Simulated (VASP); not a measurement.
A run of VASP 6.6.1 is set up as follows.

Contents of INCAR:

```
SYSTEM = Si
  PREC = Accurate
  ENCUT = 400
  EDIFF = 1E-6
  ISMEAR = 0
  SIGMA = 0.02
  LREAL = .FALSE.
  LASPH = .TRUE.
  NELM = 120
  ALGO = Normal
  ISIF = 2
  LWAVE = .FALSE.
  LCHARG = .FALSE.
  GGA = PE
  IVDW = 12
  NBANDS = 48
  GGA_COMPAT = .FALSE.
```

KPOINTS

```
Automatic mesh
0
G
  2 2 2
  0 0 0
```

The input POSCAR:

```
Si
1.0
    0.0000000000      5.4300000000      5.4300000000
    5.4300000000      0.0000000000      5.4300000000
    5.4300000000      5.4300000000      0.0000000000
Si
17
Direct
   -0.0010365562     -0.0014695212      0.0104608656
    0.1124557090      0.1157223757      0.1517172192
    0.0177482505      0.0156534070      0.5178162063
    0.1425601289      0.1430610497      0.6415864641
   -0.0229895028      0.5070616943      0.0108184162
    0.1151791897      0.6260075506      0.1257117864
   -0.0015897790      0.5124310313      0.4983569982
    0.1171797422      0.6485593002      0.6158998158
    0.5072793738     -0.0225163904      0.0090924494
    0.6264640884      0.1132429098      0.1261581952
    0.5116272560     -0.0017232044      0.4986488029
    0.6514383978      0.1168188766      0.6122632597
    0.4846280847      0.4830030387     -0.0150560773
    0.6096938306      0.6098256906      0.1084888582
    0.5110635359      0.5091049724      0.4753784530
    0.6258302947      0.6258157459      0.6156569982
    0.3116347145      0.3091050645      0.8101916206
```

Potentials or basis: VASP PAW PBE potentials, release 64 (Si).

Command:

```sh
$ cat potpaw_PBE.64/Si/POTCAR > POTCAR
$ mpirun -np 1 vasp_std > vasp.out
```

(1) Estimate the band gap on the k mesh.

(2) What does it give for the pressure?

(3) Predict the dispersion energy per atom.

(4) What does it give for the largest force?

Results:

(1) zero (bands 34 and 35 overlap by 0.04 eV).

(2) 2.0 GPa.

(3) -0.332 eV.

(4) 0.039 eV/Å.

Caveat: the k points lie up to 0.50 Å⁻¹ apart.

The PBE+D3(BJ) single point behind this (17 atoms in its input) took 2.6 min of wall time on one MPI rank of Intel Xeon 8481C. The host was shared, so the time is rough.
